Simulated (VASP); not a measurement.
Crystal: Mg3Si2N.

```
CELL_PARAMETERS angstrom
3.15797 0.00000 0.00000
0.00000 3.15797 0.00000
0.00000 0.00000 10.55650
ATOMIC_POSITIONS crystal
Mg 0.00000 0.00000 0.00000
Mg 0.00000 0.00000 0.71455
Mg 0.00000 0.00000 0.28545
Si 0.50000 0.50000 0.84736
Si 0.50000 0.50000 0.15264
N 0.50000 0.50000 0.50000
```

The cell was generated, and may not be a known phase.

Base run:

| Item | Value |
| --- | --- |
| Program | VASP 6.6.1 |
| Functional | PBE |
| Potentials or basis | VASP PAW PBE potentials, release 64 (Mg, Si, N) |
| Cutoff | 520 eV |
| k mesh | 6 × 6 × 2 |
| Occupations | gaussian, width 0.1 eV |
| Spin | collinear spin, ferromagnetic start |
| Starting moments | [0.0, 0.0, 0.0, 0.0, 0.0, 1.0] μB |

Its results: pressure 3.8 GPa; largest force 2.563 eV/Å.

The run is repeated on the same cell with these changes: spin from collinear spin, ferromagnetic start to no spin polarisation; further incar settings from ALGO = Normal; EDIFF = 1e-06; NBANDS = 22 to ALGO = Normal; EDIFF = 1e-06; NBANDS = 18. What comes out?

Pressure 2.0 GPa; largest force 2.898 eV/Å.

Caveats: the cell stands under pressure (at least some runs); forces of over 1 eV/Å act on the atoms, so gaps and moduli don't describe the material at rest (at least some runs); an odd number of electrons without spin polarisation forces a metal (at least some runs); a magnetic or distorted state may lie lower (at least some runs).

Run times: of two timed runs behind this (PBE single point; inputs of 6 atoms), the shorter took 22 s of wall time and the longer 54 s, on one MPI rank of AMD EPYC 9R45 (Zen 5). Launch command: `mpirun -np 1 vasp_std > vasp.out`. The hosts were shared, so the times are rough.
